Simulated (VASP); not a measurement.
A run of VASP 6.6.1 is set up as follows.

INCAR

```
  PREC = Accurate
  ENCUT = 500
  EDIFF = 1E-6
  ISMEAR = 0
  SIGMA = 0.02
  LREAL = False
  LASPH = True
  NELM = 120
  ALGO = Normal
  ISIF = 2
  LWAVE = False
  LCHARG = False
  GGA = PE
  IVDW = 12
  NBANDS = 11
  GGA_COMPAT = False
```

The input KPOINTS:

```
regular mesh
0
Gamma
  12 12 12
```

File POSCAR:

```
Si
1.0
    0.0000000000      2.7105460863      2.7105460863
    2.7105460863      0.0000000000      2.7105460863
    2.7105460863      2.7105460863      0.0000000000
Si
2
Direct
    0.0000000000      0.0000000000      0.0000000000
    0.2500000000      0.2500000000      0.2500000000
```

Potentials or basis: VASP PAW PBE potentials, release 64 (Si).

Launch:

```sh
$ cat potpaw_PBE.64/Si/POTCAR > POTCAR
$ mpirun -np 1 vasp_std > vasp.out
```

**Question.** Predict the pressure.

**Answer.** -0.1 GPa.

**Question.** Estimate the dispersion energy per atom.

**Answer.** -0.316 eV.

**Question.** Predict the band gap on the k mesh.

**Answer.** 0.56 eV (least direct gap 2.57 eV).

A k mesh can miss the band edges.

The PBE+D3(BJ) single point behind this (2 atoms in its input) took 26 s on one MPI rank of Intel Xeon 8481C. The host was shared, so the time is rough.
